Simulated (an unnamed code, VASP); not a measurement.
## Two plane-wave programs on Te

Contents of INCAR:

```
SYSTEM = Te
PREC = Accurate
ENCUT = 520
EDIFF = 1E-6
ISMEAR = -1
SIGMA = 0.1
LREAL = .False.
LASPH = .True.
NELM = 80
ALGO = Normal
ISIF = 2
LWAVE = .False.
LCHARG = .False.
GGA = RE
NBANDS = 13
```

Contents of KPOINTS:

```
regular mesh
0
Gamma
  10 10 8
  0 0 0
```

File POSCAR:

```
Te
1.0
    3.9984107443      0.0000000000      0.0000000000
   -1.9992053721      3.4627252793      0.0000000000
    0.0000000000      0.0000000000      4.2882686290
Te
2
Direct
    0.3333333333      0.6666666667      0.2500000000
    0.6666666667      0.3333333333      0.7500000000
```

Input for the unnamed code:

```yaml
crystal:
  lattice:
    - [3.9984107443, 0.0, 0.0]
    - [-1.9992053721, 3.4627252793, 0.0]
    - [0.0, 0.0, 4.288268629]
  atoms:
    - { symbol: Te, position: [0.3333333333, 0.6666666667, 0.25] }
    - { symbol: Te, position: [0.6666666667, 0.3333333333, 0.75] }
hamiltonian:
  xc: revpbe
  pseudopotentials:
    kind: paw
    paw:
      Te: "pseudopotentials/Te.paw"
basis:
  ecutwfc: 420
  fft_grid_basis: typed
kpoints:
  mp_grid: { grid: [10, 10, 8], shift: [0, 0, 0] }
magnetization:
  spin_polarized: false
scf:
  occupations: { method: fermi_dirac, width: 0.1 }
  lower_state_search: "off"
output:
  stress: true
```

Alike in both runs: task single point; functional revPBE; k mesh 10 × 10 × 8; occupations fermi-dirac, width 0.1 eV; no spin polarisation.

|  | VASP | unnamed code |
| --- | --- | --- |
| version | VASP 6.6.1 | unnamed code |
| potentials or method | VASP PAW PBE potentials, release 64 (Te) | plane waves (420 eV) with PAW, scalar-relativistic |
| plane-wave cutoff (eV) | 520 | 420 |
| valence electrons in the cell | 12 | 32 |

VASP gave:

```
pressure (GPa)                                                : 4.4
traceless stress, the component that is largest in VASP (GPa) : 1.54
```

Q: Estimate the unnamed code's values.

A: Pressure (GPa): 4.5; traceless stress, the component that is largest in VASP (GPa): 1.55.

VASP's potentials were made for PBE, not for revPBE. With one functional, cell and mesh, what is left measures potentials, basis and numerics. VASP's potentials hold 12 valence electrons a cell and the unnamed code's 32, so a difference there can come from the potentials and not from the codes.

Spin-orbit coupling is off throughout.
